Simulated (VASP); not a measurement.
# InP (F-43m) in VASP: single point with PBE

Aim: the single point of InP with PBE.

Everything below comes from runs of VASP 6.6.1. Logs are shortened: lines on timing, memory, paths and dates and some standing lists are left out, and cuts for length are marked.

### 1 The cell of the first run

It takes space group F-43m (No. 216, cubic). Conventional cell: a = 5.960 Å, b = 5.960 Å, c = 5.960 Å, α = 90.00°, β = 90.00°, γ = 90.00°. Within 3.4 Å of In (site symmetry -43m) lie 4 P at 2.58 Å. Within 3.4 Å of P (site symmetry -43m) lie 4 In at 2.58 Å.

### 2 Single point, PBE

The input, INCAR:

```
PREC     = Accurate       # precision mode
ENCUT    = 500            # plane-wave cutoff, eV
EDIFF    = 1E-6           # SCF threshold, eV
ISMEAR   = 0              # smearing method
SIGMA    = 0.02           # smearing width, eV
LREAL    = F              # projectors in reciprocal space
LASPH    = T              # aspherical terms in the spheres
NELM     = 120            # most SCF steps
ALGO     = Normal         # electronic algorithm
ISIF     = 2              # what is computed and relaxed
LWAVE    = F              # write WAVECAR
LCHARG   = F              # write CHGCAR
GGA      = PE             # functional
NBANDS   = 16             # bands
GGA_COMPAT= F
```

The input, KPOINTS:

```
Automatic mesh
0
Gamma
  10 10 10
```

The input, POSCAR:

```
InP
1.0
    0.0000000000      2.9799784729      2.9799784729
    2.9799784729      0.0000000000      2.9799784729
    2.9799784729      2.9799784729      0.0000000000
In P
1 1
Direct
    0.0000000000      0.0000000000      0.0000000000
    0.2500000000      0.2500000000      0.2500000000
```

Potentials or basis: VASP PAW PBE potentials, release 64 (In_d, P).

The run is started by

```sh
cat potpaw_PBE.64/In_d/POTCAR potpaw_PBE.64/P/POTCAR > POTCAR
mpirun -np 1 vasp_std > vasp.out
```

OUTCAR:

```text
PREC = Accurate
   ENCUT = 500
   EDIFF = 1E-6
   ISMEAR = 0
   LREAL = F
   LASPH = T
   NELM = 120
   ISIF = 2
   GGA = PE

 ion  position               nearest neighbor table
   1  0.000  0.000  0.000-   2 2.58   2 2.58   2 2.58   2 2.58
   2  0.250  0.250  0.250-   1 2.58   1 2.58   1 2.58   1 2.58

  LATTYP: Found a face centered cubic cell.
 ALAT       =     5.9599569458

  Lattice vectors:

 A1 = (   0.0000000000,   2.9799784729,   2.9799784729)
 A2 = (   2.9799784729,   0.0000000000,   2.9799784729)
 A3 = (   2.9799784729,   2.9799784729,   0.0000000000)

Analysis of symmetry for initial positions (statically):
=====================================================================
 Subroutine PRICEL returns:
 Original cell was already a primitive cell.

 Routine SETGRP: Setting up the symmetry group for a
 face centered cubic supercell.

 Subroutine GETGRP returns: Found 24 space group operations
 (whereof 24 operations were pure point group operations)
 out of a pool of 48 trial point group operations.

The static configuration has the point symmetry T_d .

Analysis of symmetry for dynamics (positions and initial velocities):
=====================================================================
 Subroutine PRICEL returns:
 Original cell was already a primitive cell.

 Routine SETGRP: Setting up the symmetry group for a
 face centered cubic supercell.

 Subroutine GETGRP returns: Found 24 space group operations
 (whereof 24 operations were pure point group operations)
 out of a pool of 48 trial point group operations.

The dynamic configuration has the point symmetry T_d .

 Subroutine INISYM returns: Found 24 space group operations
 (whereof 24 operations are pure point group operations),
 and found     1 'primitive' translations

----------------------------------------------------------------------------------------

                                     Primitive cell

  volume of cell :      52.9260

  direct lattice vectors                    reciprocal lattice vectors
     0.000000000  2.979978473  2.979978473    -0.167786447  0.167786447  0.167786447
     2.979978473  0.000000000  2.979978473     0.167786447 -0.167786447  0.167786447
     2.979978473  2.979978473  0.000000000     0.167786447  0.167786447 -0.167786447

  length of vectors
     4.214325972  4.214325972  4.214325972     0.290614651  0.290614651  0.290614651

  position of ions in fractional coordinates (direct lattice)
     0.000000000  0.000000000  0.000000000
     0.250000000  0.250000000  0.250000000

  ion indices of the primitive-cell ions
   primitive index   ion index
                 1           1
                 2           2

----------------------------------------------------------------------------------------

 KPOINTS: Automatic mesh

Automatic generation of k-mesh.
 Grid dimensions read from file:
 generate k-points for:   10   10   10

 Generating k-lattice:

  Cartesian coordinates                     Fractional coordinates (reciprocal lattice)
    -0.016778645  0.016778645  0.016778645     0.100000000  0.000000000  0.000000000
     0.016778645 -0.016778645  0.016778645     0.000000000  0.100000000  0.000000000
     0.016778645  0.016778645 -0.016778645     0.000000000  0.000000000  0.100000000

  Length of vectors
     0.029061465  0.029061465  0.029061465

  Shift w.r.t. Gamma in fractional coordinates (k-lattice)
     0.000000000  0.000000000  0.000000000

 Subroutine IBZKPT returns following result:
 ===========================================

 Found     47 irreducible k-points:

 Following reciprocal coordinates:
            Coordinates               Weight
  0.000000  0.000000  0.000000      1.000000
  0.100000  0.000000  0.000000      8.000000
  0.200000  0.000000  0.000000      8.000000
  0.300000  0.000000  0.000000      8.000000
  0.400000  0.000000  0.000000      8.000000
  0.500000  0.000000  0.000000      4.000000
[... 16 lines left out ...]
  0.300000  0.300000  0.000000      6.000000
  0.400000  0.300000  0.000000     24.000000
 [... further k-points ...]
   k-points           NKPTS =     47   k-points in BZ     NKDIM =     47   number of bands    NBANDS=     16
   number of dos      NEDOS =    301   number of ions     NIONS =      2
   total plane-waves  NPLWV =  32768
   dimension x,y,z NGX =    32 NGY =   32 NGZ =   32
   dimension x,y,z NGXF=    64 NGYF=   64 NGZF=   64
   ions per type =               1   1
   NGX,Y,Z   is equivalent  to a cutoff of  12.62, 12.62, 12.62 a.u.
   NGXF,Y,Z  is equivalent  to a cutoff of  25.25, 25.25, 25.25 a.u.
 SYSTEM =  unknown system
   PREC   = accura    normal or accurate (medium, high low for compatibility)
   ISTART =      0    job   : 0-new  1-cont  2-samecut
   ICHARG =      2    charge: 1-file 2-atom 10-const
   ISPIN  =      1    spin polarized calculation?
   LNONCOLLINEAR =      F non collinear calculations
   LSORBIT =      F    spin-orbit coupling
   LASPH  =      T    aspherical Exc in radial PAW
   ENCUT  =  500.0 eV  36.75 Ry    6.06 a.u.   7.68  7.68  7.68*2*pi/ulx,y,z
   NELM   =    120;   NELMIN=  2; NELMDL= -5     # of ELM steps
   EDIFF  = 0.1E-05   stopping-criterion for ELM
   LREAL  =      F    real-space projection
   EDIFFG = 0.1E-04   stopping-criterion for IOM
   NSW    =      0    number of steps for IOM
   IBRION =     -1    ionic relax: 0-MD 1-quasi-New 2-CG
   NFREE  =      0    steps in history (QN), initial steepest desc. (CG)
   ISIF   =      2    stress and relaxation
   ISYM   =      2    0-nonsym 1-usesym 2-fastsym
   POTIM  = 0.5000    time-step for ionic-motion
   TEBEG  =    0.0;   TEEND  =   0.0 temperature during run
   PSTRESS=    0.0 pullay stress
   NELECT =      18.0000    total number of electrons
   NUPDOWN=      -1.0000    fix difference up-down
   EMIN   =  10.00;   EMAX   =-10.00  energy-range for DOS
   EFERMI =   0.00;   METHOD = LEGACY
   ISMEAR =     0;   SIGMA  =   0.02  broadening in eV -4-tet -1-fermi 0-gaus
   EFERMI_NEDOS =   21; number of points for ismear=-14 and -15
   IALGO  =     38    algorithm
   IMIX   =      4    mixing-type and parameters
     AMIX     =   0.40;   BMIX     =  1.00
     AMIX_MAG =   1.60;   BMIX_MAG =  1.00
  volume/ion in A,a.u.               =      26.46       178.58
  Fermi-wavevector in a.u.,A,eV,Ry     =   1.142727  2.159441 17.766832  1.305825
  Thomas-Fermi vector in A             =   2.279424
   LORBIT       =      0    0 simple, 1 ext, 2 COOP (PROOUT), +10 PAW based schemes
   GGA     = PE    functional components
   LHFCALC =     F    Hartree Fock is set to
   AEXX    =    0.0000 exact exchange contribution
   IVDW    =     0    specifies the selected vdW correction
   LEPSILON=     F    determine dielectric tensor
   LRPA    =     F    only Hartree local field effects (RPA)
 non-spin polarized calculation
 Gauss-broadening in eV      SIGMA  =   0.02
  energy-cutoff  :      500.00
  volume of cell :       52.93
 maximum number of plane-waves:      1363
   NGX = 15   NGY = 15   NGZ = 15

 number of electron      18.0000005 magnetization

 Free energy of the ion-electron system (eV)
  ---------------------------------------------------
  ext. energy  EPLUGINS =         0.00000000
  ---------------------------------------------------
  free energy    TOTEN  =        -8.40804462 eV

  energy without entropy =       -8.40804462  energy(sigma->0) =       -8.40804462

 E-fermi :   4.8019     XC(G=0):  -9.0626

 val. band max:        4.6535332920   @ k =   0.0000   0.0000   0.0000
 cond. band min:       5.0915819131   @ k =   0.0000   0.0000   0.0000
 fundamental gap:      0.4380486211
 Fermi energy:         4.8018915097

 k-point     1 :       0.0000    0.0000    0.0000
  band No.  band energies     occupation
      1      -9.4405      2.00000
      2      -9.4405      2.00000
      3      -9.4405      2.00000
      4      -9.3120      2.00000
      5      -9.3120      2.00000
      6      -6.5316      2.00000
[... 8 lines left out ...]
     15      14.0224      0.00000
     16      14.0224      0.00000

 k-point     2 :       0.1000    0.0000    0.0000
  band No.  band energies     occupation
      1      -9.4503      2.00000
      2      -9.4363      2.00000
      3      -9.4363      2.00000
      4      -9.3119      2.00000
      5      -9.3119      2.00000
      6      -6.4257      2.00000
[... 8 lines left out ...]
     15      13.5593      0.00000
     16      13.5593      0.00000

 k-point     3 :       0.2000    0.0000    0.0000
  band No.  band energies     occupation
      1      -9.4755      2.00000
      2      -9.4263      2.00000
      3      -9.4263      2.00000
      4      -9.3110      2.00000
      5      -9.3110      2.00000
      6      -6.1219      2.00000
[... 8 lines left out ...]
     15      13.1572      0.00000
     16      13.9022      0.00000

 k-point     4 :       0.3000    0.0000    0.0000
  band No.  band energies     occupation
      1      -9.5054      2.00000
      2      -9.4160      2.00000
      3      -9.4160      2.00000
      4      -9.3077      2.00000
      5      -9.3077      2.00000
      6      -5.6699      2.00000
[... 8 lines left out ...]
     15      13.4261      0.00000
     16      13.5014      0.00000
[... 324 lines left out ...]
 k-point    22 :      -0.2000    0.2000    0.0000
  band No.  band energies     occupation
      1      -9.5145      2.00000
      2      -9.4092      2.00000
      3      -9.4076      2.00000
      4      -9.3157      2.00000
      5      -9.3047      2.00000
      6      -5.5158      2.00000
[... 8 lines left out ...]
     15      14.7248      0.00000
     16      15.7328      0.00000

 k-point    23 :       0.3000    0.3000    0.0000
  band No.  band energies     occupation
      1      -9.5481      2.00000
      2      -9.3839      2.00000
      3      -9.3839      2.00000
      4      -9.3374      2.00000
      5      -9.2927      2.00000
      6      -5.3788      2.00000
[... 8 lines left out ...]
     15      14.7804      0.00000
     16      17.2388      0.00000

 k-point    24 :       0.4000    0.3000    0.0000
  band No.  band energies     occupation
      1      -9.5647      2.00000
      2      -9.3762      2.00000
      3      -9.3734      2.00000
      4      -9.3402      2.00000
      5      -9.2896      2.00000
      6      -4.9989      2.00000
[... 8 lines left out ...]
     15      15.1832      0.00000
     16      17.0886      0.00000

 [... further k-points ...]

------------------------ aborting loop because EDIFF is reached ----------------------------------------

  FORCE on cell =-STRESS in cart. coord.  units (eV):
  Direction    XX          YY          ZZ          XY          YZ          ZX
  --------------------------------------------------------------------------------------
  -------------------------------------------------------------------------------------
  Total       -0.0206717     -0.0206717     -0.0206717      0.0000000      0.0000000      0.0000000
  in kB       -0.6257724     -0.6257724     -0.6257724      0.0000000      0.0000000      0.0000000
  external PRESSURE =      -0.6257724 kB  Pullay stress =       0.0000000 kB

 VOLUME and BASIS-vectors are now :
 -----------------------------------------------------------------------------
  energy-cutoff  :      500.00
  volume of cell :       52.93
      direct lattice vectors                 reciprocal lattice vectors
     0.000000000  2.979978473  2.979978473    -0.167786447  0.167786447  0.167786447
     2.979978473  0.000000000  2.979978473     0.167786447 -0.167786447  0.167786447
     2.979978473  2.979978473  0.000000000     0.167786447  0.167786447 -0.167786447

 POSITION                                       TOTAL-FORCE (eV/Angst)
 -----------------------------------------------------------------------------------
      0.00000      0.00000      0.00000        -0.000000     -0.000000     -0.000000
      1.48999      1.48999      1.48999         0.000000      0.000000      0.000000
 -----------------------------------------------------------------------------------
    total drift:                               -0.000000     -0.000000     -0.000000

  FREE ENERGIE OF THE ION-ELECTRON SYSTEM (eV)
  ---------------------------------------------------
  free  energy   TOTEN  =        -8.4080446188 eV

  energy  without entropy=       -8.4080446188  energy(sigma->0) =       -8.40804462
```

It took 15 s on 1 thread of Intel Xeon 8481C, shared host; peak memory 0.19 GiB.

What came out:

| Item | Value |
| --- | --- |
| Free energy | -8.4080 eV |
| Pressure | -0.1 GPa |
| Band gap on the k mesh | 0.44 eV |

Caveat: semilocal functionals underestimate gaps, and a narrow one can read as zero; spin-orbit coupling is left out, which moves the levels of the heavy elements.
